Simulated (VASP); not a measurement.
# LiW (Pm-3m) in VASP: a series of runs

LiW is run at these levels: r2SCAN; tasks: single point, relaxation of volume and atoms at fixed shape.

Everything below comes from runs of VASP 6.6.1. Logs are shortened: lines on timing, memory, paths and dates and some standing lists are left out, and cuts for length are marked.

## Step 1: The cell of the first run

The structure is cubic, space group Pm-3m (No. 221). Conventional cell: a = 2.975 Å, b = 2.975 Å, c = 2.975 Å, α = 90.00°, β = 90.00°, γ = 90.00°. Li (site symmetry m-3m) has 8 W at 2.58 Å and 6 Li at 2.97 Å within 3.4 Å. Within 3.4 Å of W (site symmetry m-3m) lie 8 Li at 2.58 Å and 6 W at 2.97 Å.

## Step 2: Single point, r2SCAN

Input file POSCAR:

```
LiW
1.0
    2.9745602558      0.0000000000      0.0000000000
    0.0000000000      2.9745602558      0.0000000000
    0.0000000000      0.0000000000      2.9745602558
Li W
1 1
Direct
    0.0000000000      0.0000000000      0.0000000000
    0.5000000000      0.5000000000      0.5000000000
```

Input file INCAR.step1:

```
  ALGO = Normal
  EDIFF = 1E-5
  ENCUT = 830
  GGA = PE
  GGA_COMPAT = False
  ISMEAR = 1
  LASPH = True
  LCHARG = False
  LREAL = False
  LWAVE = True
  NBANDS = 16
  NELM = 120
  PREC = Accurate
  SIGMA = 0.05
```

Input file INCAR.step2:

```
  ALGO = Normal
  EDIFF = 1E-6
  ENCUT = 830
  GGA_COMPAT = False
  ISIF = 2
  ISMEAR = 1
  ISTART = 1
  LASPH = True
  LCHARG = True
  LELF = True
  LMIXTAU = True
  LREAL = False
  LVHAR = True
  LWAVE = False
  METAGGA = R2SCAN
  NBANDS = 16
  NELM = 120
  PREC = Accurate
  SIGMA = 0.05
```

Input file KPOINTS:

```
k-points
0
Gamma
  5 5 5
```

Potentials or basis: VASP PAW PBE potentials, release 64 (Li_sv, W_sv).

The run is started by

```console
cat potpaw_PBE.64/Li_sv/POTCAR potpaw_PBE.64/W_sv/POTCAR > POTCAR
cp INCAR.step1 INCAR
mpirun -np 1 vasp_std > vasp.out
cp INCAR.step2 INCAR
mpirun -np 1 vasp_std > vasp.out
```

OUTCAR:

```text
EDIFF = 1E-6
   ENCUT = 830
   ISIF = 2
   ISMEAR = 1
   ISTART = 1
   LASPH = True
   LREAL = False
   METAGGA = R2SCAN
   NELM = 120
   PREC = Accurate

 ion  position               nearest neighbor table
   1  0.000  0.000  0.000-   2 2.58   2 2.58   2 2.58   2 2.58   2 2.58   2 2.58   2 2.58   2 2.58

   2  0.500  0.500  0.500-   1 2.58   1 2.58   1 2.58   1 2.58   1 2.58   1 2.58   1 2.58   1 2.58

  LATTYP: Found a simple cubic cell.
 ALAT       =     2.9745602558

  Lattice vectors:

 A1 = (   2.9745602558,   0.0000000000,   0.0000000000)
 A2 = (   0.0000000000,   2.9745602558,   0.0000000000)
 A3 = (   0.0000000000,   0.0000000000,   2.9745602558)

Analysis of symmetry for initial positions (statically):
=====================================================================
 Subroutine PRICEL returns:
 Original cell was already a primitive cell.

 Routine SETGRP: Setting up the symmetry group for a
 simple cubic supercell.

 Subroutine GETGRP returns: Found 48 space group operations
 (whereof 48 operations were pure point group operations)
 out of a pool of 48 trial point group operations.

The static configuration has the point symmetry O_h .

Analysis of symmetry for dynamics (positions and initial velocities):
=====================================================================
 Subroutine PRICEL returns:
 Original cell was already a primitive cell.

 Routine SETGRP: Setting up the symmetry group for a
 simple cubic supercell.

 Subroutine GETGRP returns: Found 48 space group operations
 (whereof 48 operations were pure point group operations)
 out of a pool of 48 trial point group operations.

The dynamic configuration has the point symmetry O_h .

 Subroutine INISYM returns: Found 48 space group operations
 (whereof 48 operations are pure point group operations),
 and found     1 'primitive' translations

----------------------------------------------------------------------------------------

                                     Primitive cell

  volume of cell :      26.3189

  direct lattice vectors                    reciprocal lattice vectors
     2.974560256  0.000000000  0.000000000     0.336184146  0.000000000  0.000000000
     0.000000000  2.974560256  0.000000000     0.000000000  0.336184146  0.000000000
     0.000000000  0.000000000  2.974560256     0.000000000  0.000000000  0.336184146

  length of vectors
     2.974560256  2.974560256  2.974560256     0.336184146  0.336184146  0.336184146

  position of ions in fractional coordinates (direct lattice)
     0.000000000  0.000000000  0.000000000
     0.500000000  0.500000000  0.500000000

  ion indices of the primitive-cell ions
   primitive index   ion index
                 1           1
                 2           2

----------------------------------------------------------------------------------------

 KPOINTS: k-points

Automatic generation of k-mesh.
 Grid dimensions read from file:
 generate k-points for:    5    5    5

 Generating k-lattice:

  Cartesian coordinates                     Fractional coordinates (reciprocal lattice)
     0.067236829  0.000000000  0.000000000     0.200000000  0.000000000  0.000000000
     0.000000000  0.067236829  0.000000000     0.000000000  0.200000000  0.000000000
     0.000000000  0.000000000  0.067236829     0.000000000  0.000000000  0.200000000

  Length of vectors
     0.067236829  0.067236829  0.067236829

  Shift w.r.t. Gamma in fractional coordinates (k-lattice)
     0.000000000  0.000000000  0.000000000

 Subroutine IBZKPT returns following result:
 ===========================================

 Found     10 irreducible k-points:

 Following reciprocal coordinates:
            Coordinates               Weight
  0.000000  0.000000  0.000000      1.000000
  0.200000  0.000000  0.000000      6.000000
  0.400000  0.000000  0.000000      6.000000
  0.200000  0.200000  0.000000     12.000000
  0.400000  0.200000  0.000000     24.000000
  0.400000  0.400000  0.000000     12.000000
  0.200000  0.200000  0.200000      8.000000
  0.400000  0.200000  0.200000     24.000000
  0.400000  0.400000  0.200000     24.000000
  0.400000  0.400000  0.400000      8.000000
   k-points           NKPTS =     10   k-points in BZ     NKDIM =     10   number of bands    NBANDS=     16
   number of dos      NEDOS =    301   number of ions     NIONS =      2
   total plane-waves  NPLWV =  21952
   dimension x,y,z NGX =    28 NGY =   28 NGZ =   28
   dimension x,y,z NGXF=    56 NGYF=   56 NGZF=   56
   ions per type =               1   1
   NGX,Y,Z   is equivalent  to a cutoff of  15.65, 15.65, 15.65 a.u.
   NGXF,Y,Z  is equivalent  to a cutoff of  31.30, 31.30, 31.30 a.u.
 SYSTEM =  unknown system
   PREC   = accura    normal or accurate (medium, high low for compatibility)
   ISTART =      1    job   : 0-new  1-cont  2-samecut
   ICHARG =      0    charge: 1-file 2-atom 10-const
   ISPIN  =      1    spin polarized calculation?
   LNONCOLLINEAR =      F non collinear calculations
   LSORBIT =      F    spin-orbit coupling
   LASPH  =      T    aspherical Exc in radial PAW
   ENCUT  =  830.0 eV  61.00 Ry    7.81 a.u.   6.99  6.99  6.99*2*pi/ulx,y,z
   NELM   =    120;   NELMIN=  2; NELMDL=  0     # of ELM steps
   EDIFF  = 0.1E-05   stopping-criterion for ELM
   LREAL  =      F    real-space projection
   EDIFFG = 0.1E-04   stopping-criterion for IOM
   NSW    =      0    number of steps for IOM
   IBRION =     -1    ionic relax: 0-MD 1-quasi-New 2-CG
   NFREE  =      0    steps in history (QN), initial steepest desc. (CG)
   ISIF   =      2    stress and relaxation
   ISYM   =      2    0-nonsym 1-usesym 2-fastsym
   POTIM  = 0.5000    time-step for ionic-motion
   TEBEG  =    0.0;   TEEND  =   0.0 temperature during run
   PSTRESS=    0.0 pullay stress
   NELECT =      17.0000    total number of electrons
   NUPDOWN=      -1.0000    fix difference up-down
   EMIN   =  10.00;   EMAX   =-10.00  energy-range for DOS
   EFERMI =   0.00;   METHOD = LEGACY
   ISMEAR =     1;   SIGMA  =   0.05  broadening in eV -4-tet -1-fermi 0-gaus
   EFERMI_NEDOS =   21; number of points for ismear=-14 and -15
   IALGO  =     38    algorithm
   IMIX   =      4    mixing-type and parameters
     AMIX     =   0.40;   BMIX     =  1.00
     AMIX_MAG =   1.60;   BMIX_MAG =  1.00
  volume/ion in A,a.u.               =      13.16        88.80
  Fermi-wavevector in a.u.,A,eV,Ry     =   1.415147  2.674241 27.247604  2.002642
  Thomas-Fermi vector in A             =   2.536616
   LORBIT       =      0    0 simple, 1 ext, 2 COOP (PROOUT), +10 PAW based schemes
   METAGGA = R2SCAN    functional components
   LHFCALC =     F    Hartree Fock is set to
   AEXX    =    0.0000 exact exchange contribution
   IVDW    =     0    specifies the selected vdW correction
   LEPSILON=     F    determine dielectric tensor
   LRPA    =     F    only Hartree local field effects (RPA)
 non-spin polarized calculation
 Methfessel and Paxton  Order N= 1 SIGMA  =   0.05
  energy-cutoff  :      830.00
  volume of cell :       26.32
 maximum number of plane-waves:      1438
 NGX is ok and might be reduce to    28

 number of electron      17.0000005 magnetization

 Free energy of the ion-electron system (eV)
  ---------------------------------------------------
  ext. energy  EPLUGINS =         0.00000000
  ---------------------------------------------------
  free energy    TOTEN  =       -51.52553505 eV

  energy without entropy =      -51.52232433  energy(sigma->0) =      -51.52446481

 E-fermi :   7.7747     XC(G=0): -12.8673

 val. band max:        7.7690079176   @ k =   0.4000   0.4000   0.0000
 cond. band min:       7.7857503794   @ k =   0.4000   0.2000   0.0000
 fundamental gap:      0.0167424617
 Fermi energy:         7.7746783418

 k-point     1 :       0.0000    0.0000    0.0000
  band No.  band energies     occupation
      1     -68.4913      2.00000
      2     -38.6297      2.00000
      3     -31.7978      2.00000
      4     -31.7978      2.00000
      5     -31.7978      2.00000
      6      -0.0010      2.00000
[... 8 lines left out ...]
     15      24.8316      0.00000
     16      24.8316      0.00000

 k-point     2 :       0.2000    0.0000    0.0000
  band No.  band energies     occupation
      1     -68.4831      2.00000
      2     -38.6292      2.00000
      3     -31.9467      2.00000
      4     -31.7845      2.00000
      5     -31.7845      2.00000
      6       0.6722      2.00000
[... 8 lines left out ...]
     15      21.7196      0.00000
     16      26.2263      0.00000

 k-point     3 :       0.4000    0.0000    0.0000
  band No.  band energies     occupation
      1     -68.4700      2.00000
      2     -38.6286      2.00000
      3     -32.1806      2.00000
      4     -31.7628      2.00000
      5     -31.7628      2.00000
      6       1.6164      2.00000
[... 8 lines left out ...]
     15      21.5658      0.00000
     16      25.4516      0.00000

 k-point     4 :       0.2000    0.2000    0.0000
  band No.  band energies     occupation
      1     -68.4751      2.00000
      2     -38.6263      2.00000
      3     -31.9355      2.00000
      4     -31.9332      2.00000
      5     -31.7713      2.00000
      6       1.4425      2.00000
[... 8 lines left out ...]
     15      21.7650      0.00000
     16      26.4776      0.00000

 k-point     5 :       0.4000    0.2000    0.0000
  band No.  band energies     occupation
      1     -68.4620      2.00000
      2     -38.6217      2.00000
      3     -32.1699      2.00000
      4     -31.9142      2.00000
      5     -31.7500      2.00000
      6       2.5770      2.00000
[... 8 lines left out ...]
     15      22.2921      0.00000
     16      25.2190      0.00000

 k-point     6 :       0.4000    0.4000    0.0000
  band No.  band energies     occupation
      1     -68.4491      2.00000
      2     -38.6106      2.00000
      3     -32.1529      2.00000
      4     -32.1519      2.00000
      5     -31.7293      2.00000
      6       4.0654      2.00000
[... 8 lines left out ...]
     15      21.4521      0.00000
     16      24.3955      0.00000

 k-point     7 :       0.2000    0.2000    0.2000
  band No.  band energies     occupation
      1     -68.4671      2.00000
      2     -38.6222      2.00000
      3     -31.9226      2.00000
      4     -31.9205      2.00000
      5     -31.9205      2.00000
      6       2.2735      2.00000
[... 8 lines left out ...]
     15      24.5057      0.00000
     16      24.7859      0.00000

 k-point     8 :       0.4000    0.2000    0.2000
  band No.  band energies     occupation
      1     -68.4540      2.00000
      2     -38.6156      2.00000
      3     -32.1568      2.00000
      4     -31.9034      2.00000
      5     -31.8963      2.00000
      6       3.5309      2.00000
[... 8 lines left out ...]
     15      22.1924      0.00000
     16      22.4881      0.00000

 k-point     9 :       0.4000    0.4000    0.2000
  band No.  band energies     occupation
      1     -68.4412      2.00000
      2     -38.6057      2.00000
      3     -32.1359      2.00000
      4     -32.1355      2.00000
      5     -31.8765      2.00000
      6       4.2317      2.00000
[... 8 lines left out ...]
     15      21.1046      0.00000
     16      23.6196      0.00000

 k-point    10 :       0.4000    0.4000    0.4000
  band No.  band energies     occupation
      1     -68.4284      2.00000
      2     -38.5977      2.00000
      3     -32.1110      2.00000
      4     -32.1071      2.00000
      5     -32.1071      2.00000
      6       4.1118      2.00000
[... 8 lines left out ...]
     15      20.8301      0.00000
     16      21.5139      0.00000

------------------------ aborting loop because EDIFF is reached ----------------------------------------

  FORCE on cell =-STRESS in cart. coord.  units (eV):
  Direction    XX          YY          ZZ          XY          YZ          ZX
  --------------------------------------------------------------------------------------
  -------------------------------------------------------------------------------------
  Total        0.2150525      0.2150525      0.2150525      0.0000000      0.0000000      0.0000000
  in kB       13.0914174     13.0914174     13.0914174      0.0000000      0.0000000      0.0000000
  external PRESSURE =      13.0914174 kB  Pullay stress =       0.0000000 kB

 VOLUME and BASIS-vectors are now :
 -----------------------------------------------------------------------------
  energy-cutoff  :      830.00
  volume of cell :       26.32
      direct lattice vectors                 reciprocal lattice vectors
     2.974560256  0.000000000  0.000000000     0.336184146  0.000000000  0.000000000
     0.000000000  2.974560256  0.000000000     0.000000000  0.336184146  0.000000000
     0.000000000  0.000000000  2.974560256     0.000000000  0.000000000  0.336184146

 POSITION                                       TOTAL-FORCE (eV/Angst)
 -----------------------------------------------------------------------------------
      0.00000      0.00000      0.00000         0.000000      0.000000      0.000000
      1.48728      1.48728      1.48728         0.000000      0.000000      0.000000
 -----------------------------------------------------------------------------------
    total drift:                                0.000000      0.000000      0.000000

  FREE ENERGIE OF THE ION-ELECTRON SYSTEM (eV)
  ---------------------------------------------------
  free  energy   TOTEN  =       -51.5255350520 eV

  energy  without entropy=      -51.5223243300  energy(sigma->0) =      -51.52446481
```

It took 76 s on 1 thread of Intel Xeon 8259CL, shared host; peak memory 0.14 GiB.

Results:

| Property | Result |
| --- | --- |
| Free energy | -51.5255 eV |
| Pressure | 1.3 GPa |
| Band gap on the k mesh | zero (an odd number of electrons rules out a gap without spin polarisation) |

Levels at points of the mesh, in eV from the Fermi level:
| k point | band 5 | band 6 | band 7 | band 8 | band 9 | band 10 | band 11 | band 12 |
| --- | --- | --- | --- | --- | --- | --- | --- | --- |
| (0.00, 0.00, 0.00) | -39.57 | -7.78 | -3.56 | -3.56 | 2.66 | 2.66 | 2.66 | 8.45 |

Caveat: the k points lie up to 0.42 Å⁻¹ apart, too coarse for converged energies and pressures of a metal; the PAW data sets were made with another functional, which shifts forces and pressure a little; spin-orbit coupling is left out, which moves the levels of the heavy elements.

## Step 3: Relaxation of volume and atoms at fixed shape, r2SCAN

This run uses another cell than the first one, of 18.55 Å³/atom.

Input file POSCAR:

```
LiW
1.0
    3.3350000000      0.0000000000      0.0000000000
    0.0000000000      3.3350000000      0.0000000000
    0.0000000000      0.0000000000      3.3350000000
Li W
1 1
Direct
    0.0000000000      0.0000000000      0.0000000000
    0.5000000000      0.5000000000      0.5000000000
```

Input file INCAR.step1:

```
ALGO = Normal
EDIFF = 1E-5
EDIFFG = -0.005
ENCUT = 830
GGA = PE
GGA_COMPAT = F
IBRION = 2
ISIF = 3
ISMEAR = 1
LASPH = T
LCHARG = F
LREAL = F
LWAVE = T
NELM = 120
NELMIN = 4
NSW = 100
PREC = Accurate
SIGMA = 0.05
```

Input file INCAR.step2:

```
ALGO = Normal
EDIFF = 1E-7
EDIFFG = -0.02
ENCUT = 830
GGA_COMPAT = F
IBRION = 2
ISIF = 8
ISMEAR = 1
ISTART = 1
LASPH = T
LCHARG = F
LMIXTAU = T
LREAL = F
LWAVE = F
METAGGA = R2SCAN
NELM = 120
NELMIN = 4
NSW = 80
PREC = Accurate
SIGMA = 0.05
```

KPOINTS is that of step 2.

Potentials or basis: VASP PAW PBE potentials, release 64 (Li_sv, W_sv).

The run is started by

```console
cat potpaw_PBE.64/Li_sv/POTCAR potpaw_PBE.64/W_sv/POTCAR > POTCAR
cp INCAR.step1 INCAR
mpirun -np 1 vasp_std > vasp.out
cp INCAR.step2 INCAR
mpirun -np 1 vasp_std > vasp.out
```

Run time: 10 min. Hardware: 1 thread of Intel Xeon 8259CL, shared host; peak memory 0.18 GiB.

The run converged. Its results:

```yaml
Free_energy: -51.5276 eV
Relaxed_volume: 13.29 Å³/atom
Relaxed_cell: a = 2.984 Å, b = 2.984 Å, c = 2.984 Å, α = 90.00°, β = 90.00°, γ = 90.00°
Space_group_after_relaxing_to_0.1_Å: Pm-3m (No. 221)
Energy_gained_by_relaxing: 546.4 meV/atom
Ionic_steps: 14
Pressure_after_relaxing: -0.2 GPa
Band_gap_on_the_k_mesh: zero (an odd number of electrons rules out a gap without spin polarisation)
```

Step by step:
```
step  energy change (eV)  largest force (eV/Å)  pressure (GPa)  volume (Å³)
   1              0.0000                0.0000          -24.42        37.09
   2             -0.9468                0.0000           18.67        23.89
   3             -1.0927                0.0000            0.31        26.49
   4             -1.0924                0.0000           -0.76        26.68
   5             -1.0924                0.0000           -0.73        26.68
   6             -1.0925                0.0000           -0.65        26.66
   7             -1.0925                0.0000           -0.64        26.66
   8             -1.0925                0.0000           -0.64        26.66
   9             -1.0925                0.0000           -0.63        26.66
  10             -1.0925                0.0000           -0.62        26.66
  11             -1.0925                0.0000           -0.59        26.65
  12             -1.0926                0.0000           -0.53        26.64
  13             -1.0926                0.0000           -0.41        26.62
  14             -1.0927                0.0000           -0.18        26.58
```

Final structure:
```yaml
crystal:
  lattice:
    - [2.98435, 0.00000, 0.00000]
    - [0.00000, 2.98435, 0.00000]
    - [0.00000, 0.00000, 2.98435]
  atoms:
    - { symbol: Li, position: [0.00000, 0.00000, 0.00000] }
    - { symbol: W, position: [0.50000, 0.50000, 0.50000] }
```

Levels at points of the mesh, in eV from the Fermi level:
```
           k point  band 5  band 6  band 7  band 8  band 9  band 10  band 11  band 12
(0.00, 0.00, 0.00)  -39.58   -7.74   -3.52   -3.52    2.63     2.63     2.63     8.42
```

Caveat: the k points lie up to 0.42 Å⁻¹ apart in the final cell, too coarse for converged energies and pressures of a metal; the volume moved by over 15 % at a fixed basis, so the end points are rough; the PAW data sets were made with another functional, which shifts forces and pressure a little; spin-orbit coupling is left out, which moves the levels of the heavy elements.
